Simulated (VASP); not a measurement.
# Ga2GeO5 (P-62m) in VASP: single point with PBE

Aim: the single point of Ga2GeO5 with PBE.

Program: VASP 6.6.1. These are calculated values, not measurements. Logs are shortened: lines on timing, memory, paths and dates and some standing lists are left out, and cuts for length are marked.

### Step 1. The cell of the first run

Symmetry: P-62m, No. 189, hexagonal system. The conventional cell has a = 5.013 Å, b = 5.013 Å, c = 5.370 Å, α = 90.00°, β = 90.00°, γ = 120.00°. Within 3.8 Å of Ga (site symmetry -6) lie 3 Ga at 2.89 Å and 3 Ge at 2.89 Å and 12 O at 3.05 to 3.32 Å. Within 2.2 Å of Ge (site symmetry -62m) lie 2 O at 1.63 Å. O (site symmetry m2m) has 8 O at 2.51 to 2.78 Å and 4 Ga at 3.05 Å within 3.3 Å. Within 2.2 Å of O (site symmetry 3m) lie 1 Ge at 1.63 Å and 1 O at 2.11 Å.

The cell was generated, and may not be a known phase.

### Step 2. Single point, PBE

INCAR

```
  ALGO = Normal
  EDIFF = 1E-6
  ENCUT = 600
  GGA = PE
  GGA_COMPAT = F
  ISIF = 2
  ISMEAR = 0
  LASPH = T
  LCHARG = F
  LREAL = F
  LWAVE = F
  NBANDS = 45
  NELM = 120
  PREC = Accurate
  SIGMA = 0.15
```

KPOINTS

```
k-points
0
Gamma
  3 3 2
```

POSCAR

```
Ga2GeO5
1.0
    5.0126375712      0.0000000032      0.0000000000
   -2.5063187884      4.3410714750      0.0000000000
    0.0000000000      0.0000000000      5.3700409380
Ga Ge O
2 1 5
Direct
    0.3333333333      0.6666666667      0.0000000000
    0.6666666667      0.3333333333      0.0000000000
    0.0000000000      0.0000000000      0.0000000000
    0.5137357886      0.0000000000      0.5000000000
    0.0000000000      0.5137357886      0.5000000000
    0.4862642114      0.4862642114      0.5000000000
    0.0000000000      0.0000000000      0.3038147356
    0.0000000000      0.0000000000      0.6961852644
```

Potentials or basis: VASP PAW PBE potentials, release 64 (Ga_d, Ge_d, O).

Run with:

```bash
$ cat potpaw_PBE.64/Ga_d/POTCAR potpaw_PBE.64/Ge_d/POTCAR potpaw_PBE.64/O/POTCAR > POTCAR
$ mpirun -np 1 vasp_std > vasp.out
```

OUTCAR:

```text
EDIFF = 1E-6
   ENCUT = 600
   GGA = PE
   ISIF = 2
   ISMEAR = 0
   LASPH = T
   LREAL = F
   NELM = 120
   PREC = Accurate

 ion  position               nearest neighbor table
   1  0.333  0.667  0.000-   2 2.89   2 2.89   3 2.89   3 2.89   3 2.89   2 2.89
   2  0.667  0.333  0.000-   1 2.89   1 2.89   3 2.89   3 2.89   3 2.89   1 2.89
   3  0.000  0.000  0.000-   7 1.63   8 1.63   1 2.89   2 2.89   1 2.89   2 2.89   2 2.89   1 2.89

   4  0.514  0.000  0.500-
   5  0.000  0.514  0.500-
   6  0.486  0.486  0.500-
   7  0.000  0.000  0.304-   3 1.63
   8  0.000  0.000  0.696-   3 1.63

  LATTYP: Found a hexagonal cell.
 ALAT       =     5.0126375712
 C/A-ratio  =     1.0713004604

  Lattice vectors:

 A1 = (   5.0126375712,   0.0000000032,   0.0000000000)
 A2 = (  -2.5063187884,   4.3410714750,   0.0000000000)
 A3 = (   0.0000000000,   0.0000000000,   5.3700409380)

Analysis of symmetry for initial positions (statically):
=====================================================================
 Subroutine PRICEL returns:
 Original cell was already a primitive cell.

 Routine SETGRP: Setting up the symmetry group for a
 hexagonal supercell.

 Subroutine GETGRP returns: Found 12 space group operations
 (whereof 12 operations were pure point group operations)
 out of a pool of 24 trial point group operations.

The static configuration has the point symmetry D_3h.

Analysis of symmetry for dynamics (positions and initial velocities):
=====================================================================
 Subroutine PRICEL returns:
 Original cell was already a primitive cell.

 Routine SETGRP: Setting up the symmetry group for a
 hexagonal supercell.

 Subroutine GETGRP returns: Found 12 space group operations
 (whereof 12 operations were pure point group operations)
 out of a pool of 24 trial point group operations.

The dynamic configuration has the point symmetry D_3h.

 Subroutine INISYM returns: Found 12 space group operations
 (whereof 12 operations are pure point group operations),
 and found     1 'primitive' translations

----------------------------------------------------------------------------------------

                                     Primitive cell

  volume of cell :     116.8533

  direct lattice vectors                    reciprocal lattice vectors
     5.012637571  0.000000003  0.000000000     0.199495772  0.115178938  0.000000000
    -2.506318788  4.341071475  0.000000000    -0.000000000  0.230357875  0.000000000
     0.000000000  0.000000000  5.370040938     0.000000000  0.000000000  0.186218320

  length of vectors
     5.012637571  5.012637571  5.370040938     0.230357875  0.230357875  0.186218320

  position of ions in fractional coordinates (direct lattice)
     0.333333333  0.666666667  0.000000000
     0.666666667  0.333333333  0.000000000
     0.000000000  0.000000000  0.000000000
     0.513735789  0.000000000  0.500000000
     1.000000000  0.513735789  0.500000000
     0.486264211  0.486264211  0.500000000
     0.000000000  0.000000000  0.303814736
     0.000000000  0.000000000  0.696185264

  ion indices of the primitive-cell ions
   primitive index   ion index
                 1           1
                 2           2
                 3           3
                 4           4
                 5           5
                 6           6
                 7           7
                 8           8

----------------------------------------------------------------------------------------

 KPOINTS: k-points

Automatic generation of k-mesh.
 Grid dimensions read from file:
 generate k-points for:    3    3    2

 Generating k-lattice:

  Cartesian coordinates                     Fractional coordinates (reciprocal lattice)
     0.066498591  0.038392979  0.000000000     0.333333333  0.000000000  0.000000000
    -0.000000000  0.076785958  0.000000000     0.000000000  0.333333333  0.000000000
     0.000000000  0.000000000  0.093109160     0.000000000  0.000000000  0.500000000

  Length of vectors
     0.076785958  0.076785958  0.093109160

  Shift w.r.t. Gamma in fractional coordinates (k-lattice)
     0.000000000  0.000000000  0.000000000

 Subroutine IBZKPT returns following result:
 ===========================================

 Found      6 irreducible k-points:

 Following reciprocal coordinates:
            Coordinates               Weight
  0.000000  0.000000  0.000000      1.000000
  0.333333  0.000000  0.000000      6.000000
  0.333333  0.333333  0.000000      2.000000
  0.000000  0.000000  0.500000      1.000000
  0.333333  0.000000  0.500000      6.000000
  0.333333  0.333333  0.500000      2.000000
   k-points           NKPTS =      6   k-points in BZ     NKDIM =      6   number of bands    NBANDS=     45
   number of dos      NEDOS =    301   number of ions     NIONS =      8
   total plane-waves  NPLWV =  76800
   dimension x,y,z NGX =    40 NGY =   40 NGZ =   48
   dimension x,y,z NGXF=    80 NGYF=   80 NGZF=   96
   ions per type =               2   1   5
   NGX,Y,Z   is equivalent  to a cutoff of  13.27, 13.27, 14.86 a.u.
   NGXF,Y,Z  is equivalent  to a cutoff of  26.53, 26.53, 29.72 a.u.
 SYSTEM =  unknown system
   PREC   = accura    normal or accurate (medium, high low for compatibility)
   ISTART =      0    job   : 0-new  1-cont  2-samecut
   ICHARG =      2    charge: 1-file 2-atom 10-const
   ISPIN  =      1    spin polarized calculation?
   LNONCOLLINEAR =      F non collinear calculations
   LSORBIT =      F    spin-orbit coupling
   LASPH  =      T    aspherical Exc in radial PAW
   ENCUT  =  600.0 eV  44.10 Ry    6.64 a.u.  10.01 10.01 10.73*2*pi/ulx,y,z
   NELM   =    120;   NELMIN=  2; NELMDL= -5     # of ELM steps
   EDIFF  = 0.1E-05   stopping-criterion for ELM
   LREAL  =      F    real-space projection
   EDIFFG = 0.1E-04   stopping-criterion for IOM
   NSW    =      0    number of steps for IOM
   IBRION =     -1    ionic relax: 0-MD 1-quasi-New 2-CG
   NFREE  =      0    steps in history (QN), initial steepest desc. (CG)
   ISIF   =      2    stress and relaxation
   ISYM   =      2    0-nonsym 1-usesym 2-fastsym
   POTIM  = 0.5000    time-step for ionic-motion
   TEBEG  =    0.0;   TEEND  =   0.0 temperature during run
   PSTRESS=    0.0 pullay stress
   NELECT =      70.0000    total number of electrons
   NUPDOWN=      -1.0000    fix difference up-down
   EMIN   =  10.00;   EMAX   =-10.00  energy-range for DOS
   EFERMI =   0.00;   METHOD = LEGACY
   ISMEAR =     0;   SIGMA  =   0.15  broadening in eV -4-tet -1-fermi 0-gaus
   EFERMI_NEDOS =   21; number of points for ismear=-14 and -15
   IALGO  =     38    algorithm
   IMIX   =      4    mixing-type and parameters
     AMIX     =   0.40;   BMIX     =  1.00
     AMIX_MAG =   1.60;   BMIX_MAG =  1.00
  volume/ion in A,a.u.               =      14.61        98.57
  Fermi-wavevector in a.u.,A,eV,Ry     =   1.380047  2.607911 25.912703  1.904530
  Thomas-Fermi vector in A             =   2.504960
   LORBIT       =      0    0 simple, 1 ext, 2 COOP (PROOUT), +10 PAW based schemes
   GGA     = PE    functional components
   LHFCALC =     F    Hartree Fock is set to
   AEXX    =    0.0000 exact exchange contribution
   IVDW    =     0    specifies the selected vdW correction
   LEPSILON=     F    determine dielectric tensor
   LRPA    =     F    only Hartree local field effects (RPA)
 non-spin polarized calculation
 Gauss-broadening in eV      SIGMA  =   0.15
  energy-cutoff  :      600.00
  volume of cell :      116.85
 maximum number of plane-waves:      3918
   NGX = 21   NGY = 21   NGZ = 21

 number of electron      70.0000017 magnetization

 Free energy of the ion-electron system (eV)
  ---------------------------------------------------
  ext. energy  EPLUGINS =         0.00000000
  ---------------------------------------------------
  free energy    TOTEN  =       -27.60785101 eV

  energy without entropy =      -27.51027177  energy(sigma->0) =      -27.55906139

 E-fermi :   1.6840     XC(G=0): -10.2123

 val. band max:        1.6399008643   @ k =   0.3333   0.3333   0.0000
 cond. band min:       1.7451836466   @ k =   0.3333   0.0000   0.0000
 fundamental gap:      0.1052827823
 Fermi energy:         1.6840491164

 k-point     1 :       0.0000    0.0000    0.0000
  band No.  band energies     occupation
      1     -23.4282      2.00000
      2     -22.8829      2.00000
      3     -22.8829      2.00000
      4     -22.6631      2.00000
      5     -22.6631      2.00000
      6     -16.5237      2.00000
[... 37 lines left out ...]
     44       7.6794      0.00000
     45      13.4677      0.00000

 k-point     2 :       0.3333    0.0000    0.0000
  band No.  band energies     occupation
      1     -23.4280      2.00000
      2     -22.8832      2.00000
      3     -22.8826      2.00000
      4     -22.6632      2.00000
      5     -22.6631      2.00000
      6     -16.4436      2.00000
[... 37 lines left out ...]
     44       7.5842      0.00000
     45       9.8238      0.00000

 k-point     3 :       0.3333    0.3333    0.0000
  band No.  band energies     occupation
      1     -23.4279      2.00000
      2     -22.8829      2.00000
      3     -22.8829      2.00000
      4     -22.6632      2.00000
      5     -22.6632      2.00000
      6     -16.4037      2.00000
[... 37 lines left out ...]
     44       9.9640      0.00000
     45       9.9640      0.00000

 k-point     4 :       0.0000    0.0000    0.5000
  band No.  band energies     occupation
      1     -23.4147      2.00000
      2     -22.8829      2.00000
      3     -22.8829      2.00000
      4     -22.6632      2.00000
      5     -22.6632      2.00000
      6     -16.7078      2.00000
[... 37 lines left out ...]
     44       8.6617      0.00000
     45      12.3738      0.00000

 k-point     5 :       0.3333    0.0000    0.5000
  band No.  band energies     occupation
      1     -23.4146      2.00000
      2     -22.8832      2.00000
      3     -22.8826      2.00000
      4     -22.6633      2.00000
      5     -22.6633      2.00000
      6     -16.6517      2.00000
[... 37 lines left out ...]
     44       7.8850      0.00000
     45       9.9955      0.00000

 k-point     6 :       0.3333    0.3333    0.5000
  band No.  band energies     occupation
      1     -23.4146      2.00000
      2     -22.8829      2.00000
      3     -22.8829      2.00000
      4     -22.6633      2.00000
      5     -22.6633      2.00000
      6     -16.6239      2.00000
[... 37 lines left out ...]
     44      10.1633      0.00000
     45      10.1949      0.00000

------------------------ aborting loop because EDIFF is reached ----------------------------------------

  FORCE on cell =-STRESS in cart. coord.  units (eV):
  Direction    XX          YY          ZZ          XY          YZ          ZX
  --------------------------------------------------------------------------------------
  -------------------------------------------------------------------------------------
  Total        0.0073301      0.0073301     -0.6120766     -0.0000000     -0.0000000      0.0000000
  in kB        0.1005031      0.1005031     -8.3921945     -0.0000000     -0.0000000      0.0000000
  external PRESSURE =      -2.7303961 kB  Pullay stress =       0.0000000 kB

 VOLUME and BASIS-vectors are now :
 -----------------------------------------------------------------------------
  energy-cutoff  :      600.00
  volume of cell :      116.85
      direct lattice vectors                 reciprocal lattice vectors
     5.012637571  0.000000003  0.000000000     0.199495772  0.115178938  0.000000000
    -2.506318788  4.341071475  0.000000000    -0.000000000  0.230357875  0.000000000
     0.000000000  0.000000000  5.370040938     0.000000000  0.000000000  0.186218320

 POSITION                                       TOTAL-FORCE (eV/Angst)
 -----------------------------------------------------------------------------------
     -0.00000      2.89405      0.00000        -0.000000     -0.000000      0.000000
      2.50632      1.44702      0.00000        -0.000000     -0.000000      0.000000
      0.00000      0.00000      0.00000        -0.000000     -0.000000      0.000000
      2.57517      0.00000      2.68502        -0.005143     -0.000000      0.000000
     -1.28759      2.23016      2.68502         0.002572     -0.004454      0.000000
      1.21873      2.11091      2.68502         0.002572      0.004454     -0.000000
      0.00000      0.00000      1.63150        -0.000000     -0.000000     -0.070967
      0.00000      0.00000      3.73854        -0.000000     -0.000000      0.070967
 -----------------------------------------------------------------------------------
    total drift:                               -0.000000     -0.000000      0.000000

  FREE ENERGIE OF THE ION-ELECTRON SYSTEM (eV)
  ---------------------------------------------------
  free  energy   TOTEN  =       -27.6078510115 eV

  energy  without entropy=      -27.5102717727  energy(sigma->0) =      -27.55906139
```

Run time: 44 s. Hardware: 1 thread of Intel Xeon 8481C, shared host; peak memory 0.26 GiB.

Results:

```yaml
Free_energy: -27.6079 eV
Pressure: -0.3 GPa
Largest_force: 0.071 eV/Å
Band_gap_on_the_k_mesh: zero (bands 35 and 36 overlap by 0.60 eV)
```

Forces on the atoms (eV/Å):
```
Ga   0.000  0.000  0.000
Ga   0.000  0.000  0.000
Ge   0.000  0.000  0.000
O   -0.005  0.000  0.000
O    0.003 -0.004  0.000
O    0.003  0.004  0.000
O    0.000  0.000 -0.071
O    0.000  0.000  0.071
```

Levels at points of the mesh, in eV from the Fermi level:
| k point | band 30 | band 31 | band 32 | band 33 | band 34 | band 35 | band 36 | band 37 | band 38 | band 39 |
| --- | --- | --- | --- | --- | --- | --- | --- | --- | --- | --- |
| (0.00, 0.00, 0.00) | -1.15 | -1.15 | -0.54 | -0.54 | -0.52 | 0.41 | 0.41 | 0.55 | 0.91 | 0.91 |
| (0.00, 0.00, 0.50) | -1.22 | -1.04 | -0.68 | -0.45 | -0.45 | 0.56 | 1.02 | 1.02 | 1.40 | 1.40 |

Caveat: the k points lie up to 0.59 Å⁻¹ apart, too coarse for converged energies and pressures of a metal.

The gap in the log of VASP goes by the Fermi energy; the results here count the filled bands.